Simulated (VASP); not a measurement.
AlGaN2, 4 atoms in the cell. Symmetry: P3m1, No. 156, trigonal system. The conventional cell has a = 3.145 Å, b = 3.145 Å, c = 5.173 Å, α = 90.00°, β = 90.00°, γ = 120.00°. Al (site symmetry 3m) has 4 N at 1.91 to 1.92 Å within 2.5 Å. Within 2.6 Å of Ga (site symmetry 3m) lie 4 N at 1.94 to 1.99 Å. Within 2.5 Å of N (site symmetry 3m) lie 3 Al at 1.91 Å and 1 Ga at 1.99 Å. N (site symmetry 3m) has 1 Al at 1.92 Å and 3 Ga at 1.94 Å within 2.5 Å.  This cell differs from its parent crystal: strain +0.0150 x Voigt [0, 0, 1, 0, 0, 0].

| Property | Result |
| --- | --- |
| Program | VASP 6.6.1 |
| Task | single point |
| Functional | LDA |
| Potentials or basis | VASP PAW LDA potentials, release 64 (Al, Ga_d, N) |
| Cutoff | 600 eV |
| k mesh | 9 × 9 × 6 |
| Occupations | gaussian, width 0.05 eV |
| Spin | no spin polarisation |
| Dipole correction | no |
| Further INCAR settings | ALGO = Normal; EDIFF = 1e-06; NBANDS = 21 |

Potentials or basis: VASP PAW LDA potentials, release 64 (Al, Ga_d, N).

Launch:

```bash
$ cat potpaw_LDA.64/Al/POTCAR potpaw_LDA.64/Ga_d/POTCAR potpaw_LDA.64/N/POTCAR > POTCAR
$ mpirun -np 1 vasp_std > vasp.out
```

Hardware: 1 thread of Intel Xeon 8481C, on a shared host.

Estimate the wall time of this run.

Wall time 58 s on 1 thread of Intel Xeon 8481C (shared host), peak memory 0.2 GiB. Counts: scf iterations 13, k points 62.
